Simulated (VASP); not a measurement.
# ScAl3N4 (Cm) in VASP: notebook

ScAl3N4 is run at these levels: PBEsol; tasks: single point.

All numbers are computed with VASP 6.6.1; they aren't measurements. Logs are shortened: lines on timing, memory, paths and dates and some standing lists are left out, and cuts for length are marked.

**1. The cell of the first run**

The structure is monoclinic, space group Cm (No. 8). Conventional cell: a = 11.555 Å, b = 3.176 Å, c = 5.547 Å, α = 90.00°, β = 118.64°, γ = 90.00°. Sc (site symmetry m) has 4 N at 1.99 to 2.08 Å within 2.6 Å. Al (site symmetry m) has 4 N at 1.85 to 1.97 Å within 2.5 Å. Within 2.5 Å of Al (site symmetry m) lie 4 N at 1.89 to 1.93 Å. Within 2.5 Å of Al (site symmetry m) lie 4 N at 1.90 to 1.95 Å. Within 2.5 Å of N (site symmetry m) lie 3 Al at 1.90 Å and 1 Sc at 2.08 Å. Within 2.6 Å of N (site symmetry m) lie 4 Al at 1.93 to 1.97 Å. N (site symmetry m) has 2 Al at 1.85 to 1.89 Å and 2 Sc at 1.99 Å within 2.5 Å. N (site symmetry m) has 3 Al at 1.88 to 1.92 Å and 1 Sc at 2.04 Å within 2.5 Å.

**2. Single point, PBEsol (strained cell)**

INCAR reads:

```
PREC     = Accurate       # precision mode
ENCUT    = 600            # plane-wave cutoff, eV
EDIFF    = 1E-6           # SCF threshold, eV
ISMEAR   = 0              # smearing method
SIGMA    = 0.02           # smearing width, eV
LREAL    = F              # projectors in reciprocal space
LASPH    = T              # aspherical terms in the spheres
NELM     = 120            # most SCF steps
ALGO     = Normal         # electronic algorithm
ISIF     = 2              # what is computed and relaxed
LWAVE    = F              # write WAVECAR
LCHARG   = F              # write CHGCAR
GGA      = PS             # functional
NBANDS   = 30             # bands
GGA_COMPAT= F
```

KPOINTS reads:

```
regular mesh
0
Gamma
  8 6 8
```

POSCAR reads:

```
ScAl3N4
1.0
   -3.1762042964      0.0000000000      0.0000000000
    0.0000000000      5.5471673769     -0.0022412262
    1.5881021482     -2.7715850340     -5.0692437718
Sc Al N
1 3 4
Direct
    0.0059291898      0.3363302074      0.0118583796
    0.4999595423      0.8364042278     -0.0000809154
    0.7538069791      0.4169469458      0.5076139583
    0.2461492338      0.9170287797      0.4922984676
    0.8004356978      0.1310045623      0.6008713955
    0.3055267492      0.6425223499      0.6110534985
    0.5673727530      0.2131983969      0.1347455060
    0.0568198550      0.7425645302      0.1136397100
```

Potentials or basis: VASP PAW PBE potentials, release 64 (Sc_sv, Al, N).

On the command line:

```sh
$ cat potpaw_PBE.64/Sc_sv/POTCAR potpaw_PBE.64/Al/POTCAR potpaw_PBE.64/N/POTCAR > POTCAR
$ mpirun -np 1 vasp_std > vasp.out
```

OUTCAR:

```text
PREC = Accurate
   ENCUT = 600
   EDIFF = 1E-6
   ISMEAR = 0
   LREAL = F
   LASPH = T
   NELM = 120
   ISIF = 2
   GGA = PS

 ion  position               nearest neighbor table
   1  0.006  0.336  0.012-   7 1.99   7 1.99   8 2.04   5 2.08   4 3.08   3 3.11   3 3.11   3 3.15
                             2 3.17   2 3.17   4 3.20   4 3.20   2 3.23   2 3.23
   2  0.500  0.836  1.000-   7 1.85   8 1.88   8 1.88   6 1.97   4 3.10   4 3.10   3 3.11   3 3.11
                             3 3.15   1 3.17   1 3.17   4 3.17   1 3.23   1 3.23
   3  0.754  0.417  0.508-   7 1.89   5 1.90   6 1.93   6 1.93   2 3.11   2 3.11   1 3.11   1 3.11
                             2 3.15   1 3.15   4 3.16   4 3.16   4 3.23   4 3.23
   4  0.246  0.917  0.492-   5 1.90   5 1.90   8 1.92   6 1.95   1 3.08   2 3.10   2 3.10   3 3.16
                             3 3.16   2 3.17   1 3.20   1 3.20   3 3.23   3 3.23
   5  0.800  0.131  0.601-   4 1.90   4 1.90   3 1.90   1 2.08
   6  0.306  0.643  0.611-   3 1.93   3 1.93   4 1.95   2 1.97
   7  0.567  0.213  0.135-   2 1.85   3 1.89   1 1.99   1 1.99
   8  0.057  0.743  0.114-   2 1.88   2 1.88   4 1.92   1 2.04

  LATTYP: Found a base centered monoclinic cell.
 ALAT       =    11.5548978392
 B/A-ratio  =     0.2748794789
 C/A-ratio  =     0.4800706944
 COS(beta)  =    -0.4793701712

  Lattice vectors:

 A1 = (   1.5881021482,  -2.7715850340,  -5.0692437718)
 A2 = (  -1.5881021482,  -2.7715850340,  -5.0692437718)
 A3 = (   0.0000000000,   5.5471673769,  -0.0022412262)

Analysis of symmetry for initial positions (statically):
=====================================================================
 Subroutine PRICEL returns:
 Original cell was already a primitive cell.

 Routine SETGRP: Setting up the symmetry group for a
 base centered monoclinic supercell.

 Subroutine GETGRP returns: Found  2 space group operations
 (whereof  2 operations were pure point group operations)
 out of a pool of  4 trial point group operations.

The static configuration has the point symmetry C_1h.

Analysis of symmetry for dynamics (positions and initial velocities):
=====================================================================
 Subroutine PRICEL returns:
 Original cell was already a primitive cell.

 Routine SETGRP: Setting up the symmetry group for a
 base centered monoclinic supercell.

 Subroutine GETGRP returns: Found  2 space group operations
 (whereof  2 operations were pure point group operations)
 out of a pool of  4 trial point group operations.

The dynamic configuration has the point symmetry C_1h.

 Subroutine INISYM returns: Found  2 space group operations
 (whereof  2 operations are pure point group operations),
 and found     1 'primitive' translations

----------------------------------------------------------------------------------------

                                     Primitive cell

  volume of cell :      89.3344

  direct lattice vectors                    reciprocal lattice vectors
    -3.176204296  0.000000000  0.000000000    -0.314841209 -0.000039842 -0.098612258
     0.000000000  5.547167377 -0.002241226     0.000000000  0.180232374 -0.098541197
     1.588102148 -2.771585034 -5.069243772     0.000000000 -0.000079685 -0.197224516

  length of vectors
     3.176204296  5.547167830  5.991743023     0.329923272  0.205411967  0.197224532

  position of ions in fractional coordinates (direct lattice)
     0.005929190  0.336330207  0.011858380
     0.499959542  0.836404228  0.999919085
     0.753806979  0.416946946  0.507613958
     0.246149234  0.917028780  0.492298468
     0.800435698  0.131004562  0.600871396
     0.305526749  0.642522350  0.611053498
     0.567372753  0.213198397  0.134745506
     0.056819855  0.742564530  0.113639710

  ion indices of the primitive-cell ions
   primitive index   ion index
                 1           1
                 2           2
                 3           3
                 4           4
                 5           5
                 6           6
                 7           7
                 8           8

----------------------------------------------------------------------------------------

 KPOINTS: regular mesh

Automatic generation of k-mesh.
 Grid dimensions read from file:
 generate k-points for:    8    6    8

 Generating k-lattice:

  Cartesian coordinates                     Fractional coordinates (reciprocal lattice)
    -0.039355151 -0.000004980 -0.012326532     0.125000000  0.000000000  0.000000000
     0.000000000  0.030038729 -0.016423533     0.000000000  0.166666667  0.000000000
     0.000000000 -0.000009961 -0.024653064     0.000000000  0.000000000  0.125000000

  Length of vectors
     0.041240409  0.034235328  0.024653066

  Shift w.r.t. Gamma in fractional coordinates (k-lattice)
     0.000000000  0.000000000  0.000000000

 Subroutine IBZKPT returns following result:
 ===========================================

 Found    114 irreducible k-points:

 Following reciprocal coordinates:
            Coordinates               Weight
  0.000000  0.000000  0.000000      1.000000
  0.125000 -0.000000  0.000000      4.000000
  0.250000 -0.000000  0.000000      4.000000
  0.375000  0.000000 -0.000000      4.000000
  0.500000 -0.000000  0.000000      2.000000
  0.000000  0.166667  0.000000      2.000000
[... 16 lines left out ...]
  0.125000  0.500000  0.000000      4.000000
  0.250000  0.500000  0.000000      4.000000
 [... further k-points ...]
   k-points           NKPTS =    114   k-points in BZ     NKDIM =    114   number of bands    NBANDS=     30
   number of dos      NEDOS =    301   number of ions     NIONS =      8
   total plane-waves  NPLWV =  64512
   dimension x,y,z NGX =    28 NGY =   48 NGZ =   48
   dimension x,y,z NGXF=    56 NGYF=   96 NGZF=   96
   ions per type =               1   3   4
   NGX,Y,Z   is equivalent  to a cutoff of  14.66, 14.39, 13.32 a.u.
   NGXF,Y,Z  is equivalent  to a cutoff of  29.31, 28.77, 26.64 a.u.
 SYSTEM =  unknown system
   PREC   = accura    normal or accurate (medium, high low for compatibility)
   ISTART =      0    job   : 0-new  1-cont  2-samecut
   ICHARG =      2    charge: 1-file 2-atom 10-const
   ISPIN  =      1    spin polarized calculation?
   LNONCOLLINEAR =      F non collinear calculations
   LSORBIT =      F    spin-orbit coupling
   LASPH  =      T    aspherical Exc in radial PAW
   ENCUT  =  600.0 eV  44.10 Ry    6.64 a.u.   6.34 11.08 11.97*2*pi/ulx,y,z
   NELM   =    120;   NELMIN=  2; NELMDL= -5     # of ELM steps
   EDIFF  = 0.1E-05   stopping-criterion for ELM
   LREAL  =      F    real-space projection
   EDIFFG = 0.1E-04   stopping-criterion for IOM
   NSW    =      0    number of steps for IOM
   IBRION =     -1    ionic relax: 0-MD 1-quasi-New 2-CG
   NFREE  =      0    steps in history (QN), initial steepest desc. (CG)
   ISIF   =      2    stress and relaxation
   ISYM   =      2    0-nonsym 1-usesym 2-fastsym
   POTIM  = 0.5000    time-step for ionic-motion
   TEBEG  =    0.0;   TEEND  =   0.0 temperature during run
   PSTRESS=    0.0 pullay stress
   NELECT =      40.0000    total number of electrons
   NUPDOWN=      -1.0000    fix difference up-down
   EMIN   =  10.00;   EMAX   =-10.00  energy-range for DOS
   EFERMI =   0.00;   METHOD = LEGACY
   ISMEAR =     0;   SIGMA  =   0.02  broadening in eV -4-tet -1-fermi 0-gaus
   EFERMI_NEDOS =   21; number of points for ismear=-14 and -15
   IALGO  =     38    algorithm
   IMIX   =      4    mixing-type and parameters
     AMIX     =   0.40;   BMIX     =  1.00
     AMIX_MAG =   1.60;   BMIX_MAG =  1.00
  volume/ion in A,a.u.               =      11.17        75.36
  Fermi-wavevector in a.u.,A,eV,Ry     =   1.252435  2.366759 21.342012  1.568594
  Thomas-Fermi vector in A             =   2.386336
   LORBIT       =      0    0 simple, 1 ext, 2 COOP (PROOUT), +10 PAW based schemes
   GGA     = PS    functional components
   LHFCALC =     F    Hartree Fock is set to
   AEXX    =    0.0000 exact exchange contribution
   IVDW    =     0    specifies the selected vdW correction
   LEPSILON=     F    determine dielectric tensor
   LRPA    =     F    only Hartree local field effects (RPA)
 non-spin polarized calculation
 Gauss-broadening in eV      SIGMA  =   0.02
  energy-cutoff  :      600.00
  volume of cell :       89.33
 maximum number of plane-waves:      3013
 NGX is ok and might be reduce to    28

 number of electron      40.0000001 magnetization

 Free energy of the ion-electron system (eV)
  ---------------------------------------------------
  ext. energy  EPLUGINS =         0.00000000
  ---------------------------------------------------
  free energy    TOTEN  =       -65.02163976 eV

  energy without entropy =      -65.02163976  energy(sigma->0) =      -65.02163976

 E-fermi :   5.2597     XC(G=0): -11.0917

 val. band max:        5.1459263821   @ k =   0.5000   0.5000   0.2500
 cond. band min:       8.8645622870   @ k =   0.0000   0.0000   0.0000
 fundamental gap:      3.7186359048
 Fermi energy:         5.2597015559

 k-point     1 :       0.0000    0.0000    0.0000
  band No.  band energies     occupation
      1     -41.1325      2.00000
      2     -20.0823      2.00000
      3     -20.0680      2.00000
      4     -19.8716      2.00000
      5      -9.3258      2.00000
      6      -7.4679      2.00000
[... 22 lines left out ...]
     29      14.2949      0.00000
     30      15.1972      0.00000

 k-point     2 :       0.1250   -0.0000    0.0000
  band No.  band energies     occupation
      1     -41.1269      2.00000
      2     -20.0778      2.00000
      3     -20.0620      2.00000
      4     -19.9332      2.00000
      5      -9.1691      2.00000
      6      -7.4374      2.00000
[... 718 lines left out ...]
 k-point    24 :       0.2500    0.5000    0.0000
  band No.  band energies     occupation
      1     -41.1132      2.00000
      2     -20.1331      2.00000
      3     -20.0504      2.00000
      4     -20.0126      2.00000
      5      -8.2189      2.00000
      6      -7.8186      2.00000
[... 22 lines left out ...]
     29      13.6163      0.00000
     30      14.6195      0.00000

 [... further k-points ...]

------------------------ aborting loop because EDIFF is reached ----------------------------------------

  FORCE on cell =-STRESS in cart. coord.  units (eV):
  Direction    XX          YY          ZZ          XY          YZ          ZX
  --------------------------------------------------------------------------------------
  -------------------------------------------------------------------------------------
  Total        2.7471188      2.7246204     -0.2550201      0.0000000     -0.0051510      0.0000000
  in kB       49.2684872     48.8649866     -4.5736843      0.0000000     -0.0923815      0.0000000
  external PRESSURE =      31.1865965 kB  Pullay stress =       0.0000000 kB

 VOLUME and BASIS-vectors are now :
 -----------------------------------------------------------------------------
  energy-cutoff  :      600.00
  volume of cell :       89.33
      direct lattice vectors                 reciprocal lattice vectors
    -3.176204296  0.000000000  0.000000000    -0.314841209 -0.000039842 -0.098612258
     0.000000000  5.547167377 -0.002241226     0.000000000  0.180232374 -0.098541197
     1.588102148 -2.771585034 -5.069243772     0.000000000 -0.000079685 -0.197224516

 POSITION                                       TOTAL-FORCE (eV/Angst)
 -----------------------------------------------------------------------------------
      0.00000      1.83281     -0.06087        -0.000000      0.056653      0.319553
      0.00000      1.86831     -5.07071         0.000000     -0.056777      0.177611
     -1.58810      0.90598     -2.57415         0.000000      0.000059      0.145685
      0.00000      3.72247     -2.49764        -0.000000     -0.015819      0.128369
     -1.58810     -0.93866     -3.04626         0.000000      0.004681     -0.081271
      0.00000      1.87059     -3.09902         0.000000      0.012902     -0.140631
     -1.58810      0.80919     -0.68354         0.000000     -0.057094     -0.338932
      0.00000      3.80417     -0.57773        -0.000000      0.055394     -0.210383
 -----------------------------------------------------------------------------------
    total drift:                               -0.000002     -0.000016      0.000169

  FREE ENERGIE OF THE ION-ELECTRON SYSTEM (eV)
  ---------------------------------------------------
  free  energy   TOTEN  =       -65.0216397555 eV

  energy  without entropy=      -65.0216397555  energy(sigma->0) =      -65.02163976
```

Wall time 7.9 min (1 thread of Oxide Virtual Turin-like, shared host); peak memory 0.44 GiB.

Results:

```yaml
Free_energy: -65.0216 eV
Pressure: 3.1 GPa
Largest_force: 0.344 eV/Å
Band_gap_on_the_k_mesh: 3.72 eV (least direct gap 3.91 eV)
```

Forces in eV/Å, atoms in the order of the input:
```
Sc   0.000  0.057  0.320
Al   0.000 -0.057  0.178
Al   0.000  0.000  0.146
Al   0.000 -0.016  0.128
N    0.000  0.005 -0.081
N    0.000  0.013 -0.141
N    0.000 -0.057 -0.339
N    0.000  0.055 -0.210
```

Caveat: the cell differs from its parent crystal (strained cell); the stress differs along the axes, from -0 to 5 GPa; the PAW data sets were made with another functional, which shifts forces and pressure a little. A k mesh can miss the band edges.

**3. Single point, PBEsol (strained cell)**

INCAR reads:

```
ALGO = Normal
EDIFF = 1E-6
ENCUT = 600
GGA = PS
GGA_COMPAT = False
ISIF = 2
ISMEAR = 0
LASPH = True
LCHARG = True
LELF = True
LREAL = False
LVHAR = True
LWAVE = False
NBANDS = 30
NELM = 120
PREC = Accurate
SIGMA = 0.02
```

KPOINTS reads:

```
k-points
0
Gamma
  8 6 8
```

POSCAR, as its differences from that of step 2:

```diff
@@ -3,4 +3,4 @@
    -3.1762042964      0.0000000000      0.0000000000
-    0.0000000000      5.5471673769     -0.0022412262
-    1.5881021482     -2.7715850340     -5.0692437718
+    0.0000000000      5.5471673769     -0.0022327773
+    1.5881021482     -2.7715850340     -5.0501339130
 Sc Al N
```

Potentials or basis: VASP PAW PBE potentials, release 64 (Sc_sv, Al, N).

On the command line:

```sh
$ cat potpaw_PBE.64/Sc_sv/POTCAR potpaw_PBE.64/Al/POTCAR potpaw_PBE.64/N/POTCAR > POTCAR
$ mpirun -np 1 vasp_std > vasp.out
```

Run time: 6.5 min. Hardware: 1 thread of Oxide Virtual Turin-like, shared host; peak memory 0.44 GiB.

Results (log left out):

| Quantity | Value |
| --- | --- |
| Free energy | -65.0207 eV |
| Pressure | 3.8 GPa |
| Largest force | 0.286 eV/Å |
| Band gap on the k mesh | 3.75 eV (least direct gap 3.93 eV) |

Forces on the atoms (eV/Å):
```
Sc   0.000  0.060  0.251
Al   0.000 -0.056  0.153
Al   0.000  0.007  0.092
Al   0.000 -0.023  0.090
N    0.000  0.002 -0.044
N    0.000  0.016 -0.104
N    0.000 -0.069 -0.277
N    0.000  0.063 -0.161
```

Stress tensor (GPa, compression positive):
```
 5.24  0.00  0.00
 0.00  5.22 -0.01
 0.00 -0.01  0.94
```

Levels at points of the mesh, in eV from the valence-band top:
```tsv
k point	band 18	band 19	band 20	band 21	band 22	band 23
(0.00, 0.00, 0.00)	-0.56	-0.45	-0.18	3.75	4.44	4.86
(0.50, 0.00, 0.00)	-0.95	-0.41	-0.25	4.35	4.63	5.12
(0.00, 0.50, 0.00)	-0.72	-0.42	-0.30	4.58	5.47	5.72
(0.50, 0.50, 0.00)	-1.02	-0.29	-0.01	4.22	4.43	4.93
(0.00, 0.00, 0.50)	-0.74	-0.52	-0.42	4.35	4.71	5.55
(0.00, 0.50, 0.50)	-0.97	-0.17	-0.08	4.74	5.20	5.66
```

Caveat: the cell differs from its parent crystal (strained cell); the cell stands under pressure; the PAW data sets were made with another functional, which shifts forces and pressure a little. A k mesh can miss the band edges.

(Continued in part 2 of 2.)
